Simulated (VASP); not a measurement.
# Ta (P6_3/mmc) in VASP: further runs

Runs on Ta. Level: PBEsol. Tasks: relaxation of cell and atoms, single point.

All numbers are computed with VASP 6.6.1; they aren't measurements. Logs are shortened: lines on timing, memory, paths and dates and some standing lists are left out, and cuts for length are marked.

**1. The cell of the first run**

Symmetry: P6_3/mmc, No. 194, hexagonal system. Conventional cell: a = 2.900 Å, b = 2.900 Å, c = 5.166 Å, α = 90.00°, β = 90.00°, γ = 120.00°. Within 3.8 Å of Ta (site symmetry -6m2) lie 12 Ta at 2.90 to 3.08 Å.

This isn't the form of Ta at room conditions, which is bcc.

**2. Relaxation of cell and atoms, PBEsol**

The input, INCAR:

```
PREC = Accurate
ENCUT = 500
EDIFF = 1E-7
ISMEAR = -1
SIGMA = 0.1
LREAL = False
LASPH = True
NELM = 120
ALGO = Normal
ISIF = 3
LWAVE = False
LCHARG = False
GGA = PS
IBRION = 2
NSW = 100
EDIFFG = -0.01
GGA_COMPAT = False
NELMIN = 4
```

The input, KPOINTS:

```
Automatic mesh
0
Gamma
  11 11 5
```

The input, POSCAR:

```
Ta
1.0
    2.9003720000      0.0000000000      0.0000000000
   -1.4501860000      2.5117960000      0.0000000000
    0.0000000000      0.0000000000      5.1662740000
Ta
2
Direct
    0.6666666667      0.3333333333      0.7500000000
    0.3333333333      0.6666666667      0.2500000000
```

Potentials or basis: VASP PAW PBE potentials, release 64 (Ta_pv).

The run is started by

```console
cat potpaw_PBE.64/Ta_pv/POTCAR > POTCAR
mpirun -np 1 vasp_std > vasp.out
```

OUTCAR:

```text
PREC = Accurate
   ENCUT = 500
   EDIFF = 1E-7
   ISMEAR = -1
   LREAL = False
   LASPH = True
   NELM = 120
   ISIF = 3
   GGA = PS
   IBRION = 2
   NSW = 100
   EDIFFG = -0.01
   NELMIN = 4

 ion  position               nearest neighbor table
   1  0.667  0.333  0.750-   2 3.08   2 3.08   2 3.08   2 3.08   2 3.08   2 3.08
   2  0.333  0.667  0.250-   1 3.08   1 3.08   1 3.08   1 3.08   1 3.08   1 3.08

  LATTYP: Found a hexagonal cell.
 ALAT       =     2.9003720000
 C/A-ratio  =     1.7812453023

  Lattice vectors:

 A1 = (   2.9003720000,   0.0000000000,   0.0000000000)
 A2 = (  -1.4501860000,   2.5117960000,   0.0000000000)
 A3 = (   0.0000000000,   0.0000000000,   5.1662740000)

Analysis of symmetry for initial positions (statically):
=====================================================================
 Subroutine PRICEL returns:
 Original cell was already a primitive cell.

 Routine SETGRP: Setting up the symmetry group for a
 hexagonal supercell.

 Subroutine GETGRP returns: Found 24 space group operations
 (whereof 12 operations were pure point group operations)
 out of a pool of 24 trial point group operations.

The static configuration has the point symmetry D_3d.
 The point group associated with its full space group is D_6h.

Analysis of symmetry for dynamics (positions and initial velocities):
=====================================================================
 Subroutine PRICEL returns:
 Original cell was already a primitive cell.

 Routine SETGRP: Setting up the symmetry group for a
 hexagonal supercell.

 Subroutine GETGRP returns: Found 24 space group operations
 (whereof 12 operations were pure point group operations)
 out of a pool of 24 trial point group operations.

The dynamic configuration has the point symmetry D_3d.
 The point group associated with its full space group is D_6h.

 Subroutine INISYM returns: Found 24 space group operations
 (whereof 12 operations are pure point group operations),
 and found     1 'primitive' translations

----------------------------------------------------------------------------------------

                                     Primitive cell

  volume of cell :      37.6370

  direct lattice vectors                    reciprocal lattice vectors
     2.900372000  0.000000000  0.000000000     0.344783359  0.199060752  0.000000000
    -1.450186000  2.511796000  0.000000000     0.000000000  0.398121503  0.000000000
     0.000000000  0.000000000  5.166274000     0.000000000  0.000000000  0.193563098

  length of vectors
     2.900372000  2.900372145  5.166274000     0.398121523  0.398121503  0.193563098

  position of ions in fractional coordinates (direct lattice)
     0.666666667  0.333333333  0.750000000
     0.333333333  0.666666667  0.250000000

  ion indices of the primitive-cell ions
   primitive index   ion index
                 1           1
                 2           2

----------------------------------------------------------------------------------------

 KPOINTS: Automatic mesh

Automatic generation of k-mesh.
 Grid dimensions read from file:
 generate k-points for:   11   11    5

 Generating k-lattice:

  Cartesian coordinates                     Fractional coordinates (reciprocal lattice)
     0.031343942  0.018096432  0.000000000     0.090909091  0.000000000  0.000000000
     0.000000000  0.036192864  0.000000000     0.000000000  0.090909091  0.000000000
     0.000000000  0.000000000  0.038712620     0.000000000  0.000000000  0.200000000

  Length of vectors
     0.036192866  0.036192864  0.038712620

  Shift w.r.t. Gamma in fractional coordinates (k-lattice)
     0.000000000  0.000000000  0.000000000

 Subroutine IBZKPT returns following result:
 ===========================================

 Found     48 irreducible k-points:

 Following reciprocal coordinates:
            Coordinates               Weight
  0.000000  0.000000  0.000000      1.000000
  0.090909  0.000000  0.000000      6.000000
  0.181818  0.000000  0.000000      6.000000
  0.272727 -0.000000  0.000000      6.000000
  0.363636  0.000000  0.000000      6.000000
  0.454545  0.000000  0.000000      6.000000
[... 16 lines left out ...]
  0.090909  0.090909  0.200000     12.000000
  0.181818  0.090909  0.200000     24.000000
 [... further k-points ...]
   k-points           NKPTS =     48   k-points in BZ     NKDIM =     48   number of bands    NBANDS=     15
   number of dos      NEDOS =    301   number of ions     NIONS =      2
   total plane-waves  NPLWV =  23040
   dimension x,y,z NGX =    24 NGY =   24 NGZ =   40
   dimension x,y,z NGXF=    48 NGYF=   48 NGZF=   80
   ions per type =               2
   NGX,Y,Z   is equivalent  to a cutoff of  13.76, 13.76, 12.87 a.u.
   NGXF,Y,Z  is equivalent  to a cutoff of  27.51, 27.51, 25.74 a.u.
 SYSTEM =  unknown system
   PREC   = accura    normal or accurate (medium, high low for compatibility)
   ISTART =      0    job   : 0-new  1-cont  2-samecut
   ICHARG =      2    charge: 1-file 2-atom 10-const
   ISPIN  =      1    spin polarized calculation?
   LNONCOLLINEAR =      F non collinear calculations
   LSORBIT =      F    spin-orbit coupling
   LASPH  =      T    aspherical Exc in radial PAW
   ENCUT  =  500.0 eV  36.75 Ry    6.06 a.u.   5.29  5.29  9.42*2*pi/ulx,y,z
   NELM   =    120;   NELMIN=  4; NELMDL= -5     # of ELM steps
   EDIFF  = 0.1E-06   stopping-criterion for ELM
   LREAL  =      F    real-space projection
   EDIFFG = -.1E-01   stopping-criterion for IOM
   NSW    =    100    number of steps for IOM
   IBRION =      2    ionic relax: 0-MD 1-quasi-New 2-CG
   NFREE  =      1    steps in history (QN), initial steepest desc. (CG)
   ISIF   =      3    stress and relaxation
   ISYM   =      2    0-nonsym 1-usesym 2-fastsym
   POTIM  = 0.5000    time-step for ionic-motion
   TEBEG  =    0.0;   TEEND  =   0.0 temperature during run
   PSTRESS=    0.0 pullay stress
   NELECT =      22.0000    total number of electrons
   NUPDOWN=      -1.0000    fix difference up-down
   EMIN   =  10.00;   EMAX   =-10.00  energy-range for DOS
   EFERMI =   0.00;   METHOD = LEGACY
   ISMEAR =    -1;   SIGMA  =   0.10  broadening in eV -4-tet -1-fermi 0-gaus
   EFERMI_NEDOS =   21; number of points for ismear=-14 and -15
   IALGO  =     38    algorithm
   IMIX   =      4    mixing-type and parameters
     AMIX     =   0.40;   BMIX     =  1.00
     AMIX_MAG =   1.60;   BMIX_MAG =  1.00
  volume/ion in A,a.u.               =      18.82       126.99
  Fermi-wavevector in a.u.,A,eV,Ry     =   1.368812  2.586680 25.492516  1.873647
  Thomas-Fermi vector in A             =   2.494743
   LORBIT       =      0    0 simple, 1 ext, 2 COOP (PROOUT), +10 PAW based schemes
   GGA     = PS    functional components
   LHFCALC =     F    Hartree Fock is set to
   AEXX    =    0.0000 exact exchange contribution
   IVDW    =     0    specifies the selected vdW correction
   LEPSILON=     F    determine dielectric tensor
   LRPA    =     F    only Hartree local field effects (RPA)
 conjugate gradient relaxation of ions
 non-spin polarized calculation
  energy-cutoff  :      500.00
  volume of cell :       37.64
 maximum number of plane-waves:       968
 NGX is ok and might be reduce to    24

--------------------------------------- Ionic step        1  -------------------------------------------

 number of electron      22.0000003 magnetization

 Free energy of the ion-electron system (eV)
  ---------------------------------------------------
  ext. energy  EPLUGINS =         0.00000000
  ---------------------------------------------------
  free energy    TOTEN  =       -24.53072051 eV

  energy without entropy =      -24.45256576  energy(sigma->0) =      -24.49164313

------------------------ aborting loop because EDIFF is reached ----------------------------------------

  FORCE on cell =-STRESS in cart. coord.  units (eV):
  Direction    XX          YY          ZZ          XY          YZ          ZX
  --------------------------------------------------------------------------------------
  -------------------------------------------------------------------------------------
  Total       -1.7275992     -1.7275994     -1.4587273     -0.0000000     -0.0000000     -0.0000000
  in kB      -73.5424457    -73.5424555    -62.0967937     -0.0000000     -0.0000000     -0.0000000
  external PRESSURE =     -69.7272317 kB  Pullay stress =       0.0000000 kB

 VOLUME and BASIS-vectors are now :
 -----------------------------------------------------------------------------
  energy-cutoff  :      500.00
  volume of cell :       37.64
      direct lattice vectors                 reciprocal lattice vectors
     2.900372000  0.000000000  0.000000000     0.344783359  0.199060752  0.000000000
    -1.450186000  2.511796000  0.000000000     0.000000000  0.398121503  0.000000000
     0.000000000  0.000000000  5.166274000     0.000000000  0.000000000  0.193563098
[... 73 lines left out ...]
 POSITION                                       TOTAL-FORCE (eV/Angst)
 -----------------------------------------------------------------------------------
      1.43214      0.82685      3.83400        -0.000000     -0.000000      0.000000
     -0.00000      1.65370      1.27800         0.000000      0.000000      0.000000
 -----------------------------------------------------------------------------------
    total drift:                                0.000000     -0.000000      0.000000

  FREE ENERGIE OF THE ION-ELECTRON SYSTEM (eV)
  ---------------------------------------------------
  free  energy   TOTEN  =       -24.5613468876 eV

  energy  without entropy=      -24.4890176012  energy(sigma->0) =      -24.52518224

--------------------------------------- Ionic step        4  -------------------------------------------

 number of electron      22.0000001 magnetization

 Free energy of the ion-electron system (eV)
  ---------------------------------------------------
  ext. energy  EPLUGINS =         0.00000000
  ---------------------------------------------------
  free energy    TOTEN  =       -24.56137747 eV

  energy without entropy =      -24.48921195  energy(sigma->0) =      -24.52529471

 E-fermi :   5.6819     XC(G=0): -12.6789

 val. band max:        5.6760687671   @ k =   0.0000   0.0000   0.0000
 cond. band min:       5.6863913648   @ k =   0.3636   0.0000   0.0000
 fundamental gap:      0.0103225977
 Fermi energy:         5.6818579031

 k-point     1 :       0.0000    0.0000    0.0000
  band No.  band energies     occupation
      1     -28.8072      2.00000
      2     -27.8872      2.00000
      3     -27.7573      2.00000
      4     -27.7573      2.00000
      5     -27.6659      2.00000
      6     -27.6659      2.00000
      7      -2.6321      2.00000
      8       0.6579      2.00000
      9       5.0592      1.99606
     10       5.6761      1.02894
     11       6.2875      0.00467
     12       6.2875      0.00467
     13       6.8753      0.00001
     14       6.8753      0.00001
     15       8.7789      0.00000
[... 397 lines left out ...]
 k-point    24 :       0.1818    0.0909    0.2000
  band No.  band energies     occupation
      1     -28.5822      2.00000
      2     -28.2785      2.00000
      3     -28.2359      2.00000
      4     -27.9651      2.00000
      5     -27.8932      2.00000
      6     -27.8144      2.00000
      7      -0.3242      2.00000
      8       2.3833      2.00000
      9       3.5443      2.00000
     10       4.5210      1.99998
     11       5.2256      1.97934
     12       5.9039      0.19586
     13       7.5052      0.00000
     14       7.7283      0.00000
     15       8.8241      0.00000

 [... further k-points ...]

------------------------ aborting loop because EDIFF is reached ----------------------------------------

  FORCE on cell =-STRESS in cart. coord.  units (eV):
  Direction    XX          YY          ZZ          XY          YZ          ZX
  --------------------------------------------------------------------------------------
  -------------------------------------------------------------------------------------
  Total       -0.0032644     -0.0032644      0.0020569      0.0000000      0.0000000     -0.0000000
  in kB       -0.1441549     -0.1441550      0.0908315      0.0000000      0.0000000     -0.0000000
  external PRESSURE =      -0.0658261 kB  Pullay stress =       0.0000000 kB

 VOLUME and BASIS-vectors are now :
 -----------------------------------------------------------------------------
  energy-cutoff  :      500.00
  volume of cell :       36.28
      direct lattice vectors                 reciprocal lattice vectors
     2.863201102  0.000000000 -0.000000000     0.349259435  0.201645016  0.000000000
    -1.431600551  2.479605051 -0.000000000     0.000000000  0.403290032  0.000000000
     0.000000000 -0.000000000  5.110368067     0.000000000  0.000000000  0.195680622

 POSITION                                       TOTAL-FORCE (eV/Angst)
 -----------------------------------------------------------------------------------
      1.43160      0.82654      3.83278        -0.000000     -0.000000      0.000000
     -0.00000      1.65307      1.27759         0.000000      0.000000      0.000000
 -----------------------------------------------------------------------------------
    total drift:                                0.000000     -0.000000      0.000000

  FREE ENERGIE OF THE ION-ELECTRON SYSTEM (eV)
  ---------------------------------------------------
  free  energy   TOTEN  =       -24.5613774674 eV

  energy  without entropy=      -24.4892119477  energy(sigma->0) =      -24.52529471

 reached required accuracy - stopping structural energy minimisation
```

Wall time 80 s (1 thread of Intel Xeon 8481C, shared host); peak memory 0.18 GiB.

Results:

| Property | Result |
| --- | --- |
| Free energy | -24.5614 eV |
| Relaxed volume | 18.14 Å³/atom |
| Relaxed cell | a = 2.863 Å, b = 2.863 Å, c = 5.110 Å, α = 90.00°, β = 90.00°, γ = 120.00° |
| Space group after relaxing (to 0.1 Å) | P6_3/mmc (No. 194) |
| Energy gained by relaxing | 15.3 meV/atom |
| Ionic steps | 4 |
| Pressure after relaxing | 0.0 GPa |
| Band gap on the k mesh | zero (bands 11 and 12 overlap by 1.59 eV) |

Step by step:
```
step  energy change (eV)  largest force (eV/Å)  pressure (GPa)  volume (Å³)
   1              0.0000                0.0000           -6.97        37.64
   2              0.1434                0.0000           20.26        33.35
   3             -0.0306                0.0000           -0.24        36.32
   4             -0.0307                0.0000           -0.01        36.28
```

Final structure:
```
Ta
1.0
     2.86320    0.00000    0.00000
    -1.43160    2.47961    0.00000
     0.00000    0.00000    5.11037
Ta
2
Direct
  0.66667 0.33333 0.75000
  0.33333 0.66667 0.25000
```

Levels at points of the mesh, in eV from the Fermi level:
```csv
k point,band 9,band 10,band 11,band 12,band 13,band 14
"(0.00, 0.00, 0.00)",-0.62,-0.01,0.61,0.61,1.19,1.19
```

Caveat: the PAW data sets were made with another functional, which shifts forces and pressure a little; spin-orbit coupling is left out, which moves the levels of the heavy elements.

**3. Single point, PBEsol**

This run uses another cell than the first one, of 18.13 Å³/atom.

The input, INCAR:

```
SYSTEM = Ta
PREC = Accurate
ENCUT = 500
EDIFF = 1E-6
ISMEAR = -1
SIGMA = 0.1
LREAL = .False.
LASPH = .True.
NELM = 120
ALGO = Normal
ISIF = 2
LWAVE = .False.
LCHARG = .False.
GGA = PS
NBANDS = 18
GGA_COMPAT = .False.
```

The input, KPOINTS:

```
Automatic mesh
0
Gamma
  11 11 5
  0 0 0
```

The input, POSCAR:

```
Ta
1.0
    2.8626227155      0.0000000000      0.0000000000
   -1.4313113577      2.4791039931      0.0000000000
    0.0000000000      0.0000000000      5.1091339820
Ta
2
Direct
    0.6666666667      0.3333333333      0.7500000000
    0.3333333333      0.6666666667      0.2500000000
```

Potentials or basis: VASP PAW PBE potentials, release 64 (Ta_pv).

The run is started by

```console
cat potpaw_PBE.64/Ta_pv/POTCAR > POTCAR
mpirun -np 1 vasp_std > vasp.out
```

OUTCAR:

```text
SYSTEM = Ta
   PREC = Accurate
   ENCUT = 500
   EDIFF = 1E-6
   ISMEAR = -1
   LREAL = .False.
   LASPH = .True.
   NELM = 120
   ISIF = 2
   GGA = PS

 ion  position               nearest neighbor table
   1  0.667  0.333  0.750-   2 3.04   2 3.04   2 3.04   2 3.04   2 3.04   2 3.04
   2  0.333  0.667  0.250-   1 3.04   1 3.04   1 3.04   1 3.04   1 3.04   1 3.04

  LATTYP: Found a hexagonal cell.
 ALAT       =     2.8626227155
 C/A-ratio  =     1.7847737861

  Lattice vectors:

 A1 = (   2.8626227155,   0.0000000000,   0.0000000000)
 A2 = (  -1.4313113577,   2.4791039931,   0.0000000000)
 A3 = (   0.0000000000,   0.0000000000,   5.1091339820)

Analysis of symmetry for initial positions (statically):
=====================================================================
 Subroutine PRICEL returns:
 Original cell was already a primitive cell.

 Routine SETGRP: Setting up the symmetry group for a
 hexagonal supercell.

 Subroutine GETGRP returns: Found 24 space group operations
 (whereof 12 operations were pure point group operations)
 out of a pool of 24 trial point group operations.

The static configuration has the point symmetry D_3d.
[... 162 lines left out ...]

 E-fermi :   5.6873     XC(G=0): -12.6822

 val. band max:        5.6836226738   @ k =   0.0000   0.0000   0.0000
 cond. band min:       5.6917103797   @ k =   0.3636  -0.0000   0.0000
 fundamental gap:      0.0080877060
 Fermi energy:         5.6872704089

 k-point     1 :       0.0000    0.0000    0.0000
  band No.  band energies     occupation
      1     -28.8017      2.00000
      2     -27.8796      2.00000
      3     -27.7497      2.00000
      4     -27.7497      2.00000
      5     -27.6581      2.00000
      6     -27.6581      2.00000
[... 481 lines left out ...]
      5     -27.8858      2.00000
      6     -27.8068      2.00000
[... 10 lines left out ...]
     17      10.9456      0.00000
     18      12.6974      0.00000

 [... further k-points ...]

------------------------ aborting loop because EDIFF is reached ----------------------------------------

  FORCE on cell =-STRESS in cart. coord.  units (eV):
  Direction    XX          YY          ZZ          XY          YZ          ZX
  --------------------------------------------------------------------------------------
  -------------------------------------------------------------------------------------
  Total        0.0252073      0.0252073      0.0291351      0.0000000      0.0000000      0.0000000
  in kB        1.1138609      1.1138609      1.2874237      0.0000000      0.0000000      0.0000000
  external PRESSURE =       1.1717151 kB  Pullay stress =       0.0000000 kB

 VOLUME and BASIS-vectors are now :
 -----------------------------------------------------------------------------
  energy-cutoff  :      500.00
  volume of cell :       36.26
      direct lattice vectors                 reciprocal lattice vectors
     2.862622716  0.000000000  0.000000000     0.349330002  0.201685771  0.000000000
    -1.431311358  2.479103993  0.000000000     0.000000000  0.403371542  0.000000000
     0.000000000  0.000000000  5.109133982     0.000000000  0.000000000  0.195727887

 POSITION                                       TOTAL-FORCE (eV/Angst)
 -----------------------------------------------------------------------------------
      1.43131      0.82637      3.83185        -0.000000     -0.000000      0.000000
     -0.00000      1.65274      1.27728         0.000000      0.000000      0.000000
 -----------------------------------------------------------------------------------
    total drift:                               -0.000000      0.000000     -0.000000

  FREE ENERGIE OF THE ION-ELECTRON SYSTEM (eV)
  ---------------------------------------------------
  free  energy   TOTEN  =       -24.5609192577 eV

  energy  without entropy=      -24.4888374702  energy(sigma->0) =      -24.52487836
```

Run time: 18 s. Hardware: 1 thread of Intel Xeon 8481C, shared host; peak memory 0.17 GiB.

Results:

| Property | Result |
| --- | --- |
| Free energy | -24.5609 eV |
| Pressure | 0.1 GPa |
| Band gap on the k mesh | zero (bands 11 and 12 overlap by 1.59 eV) |

Caveat: the PAW data sets were made with another functional, which shifts forces and pressure a little; spin-orbit coupling is left out, which moves the levels of the heavy elements.
